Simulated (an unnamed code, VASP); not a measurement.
AgAs in VASP and in the unnamed code

```
Ag As
1.0
     4.99138    0.00000    0.00000
     0.00000    2.96079    0.00000
     0.00000    0.00000    5.17270
Ag As
2 2
Direct
  0.25000 0.00000 0.83523
  0.75000 0.00000 0.16477
  0.75000 0.50000 0.66565
  0.24500 0.50133 0.32716
```

Change from the starting cell: one atom moved.

Alike in both runs: task single point; functional PBEsol; k mesh 8 × 12 × 8; occupations gaussian, width 0.1 eV; no spin polarisation.

|  | VASP | unnamed code |
| --- | --- | --- |
| version | VASP 6.6.1 | unnamed code |
| potentials or method | VASP PAW PBE potentials, release 64 (Ag, As) | scalar-relativistic, plane waves, PAW |
| plane-wave cutoff (eV) | 520 | 420 |
| valence electrons in the cell | 32 | 68 |

|  | VASP | unnamed code | unnamed code less VASP |
| --- | --- | --- | --- |
| gap on the k mesh at the Fermi level (eV) | none | none | - |
| pressure (GPa) | -5.7 | -5.8 | -0.05 |
| traceless stress, the component that is largest in VASP (GPa) | 0.71 | 0.71 | +0.002 |
| rms of the force components (eV/Å) | 0.030 | 0.030 | -0.0006 |

VASP's potentials were made for PBE, not for PBEsol. Atom by atom the forces differ by 0.001 eV/Å (rms over components). A gap of «none» marks a metal or a gap that the smearing closes. VASP's potentials hold 32 valence electrons a cell and the unnamed code's 68, so a difference there can come from the potentials and not from the codes.

Cost of the runs:

- unnamed code: 158 s of wall time on 1 thread (processor not recorded), started by `dft run input.yaml --threads 1 --pin off --max-ram 1331MiB --backend cpu --events-out ev --progress --plain --runs-dir out`.

Each time is that of a single run on a shared host, so it is rough. A time includes anything else that the run computed. The unnamed code was a development build. These times show the scale of the cost.
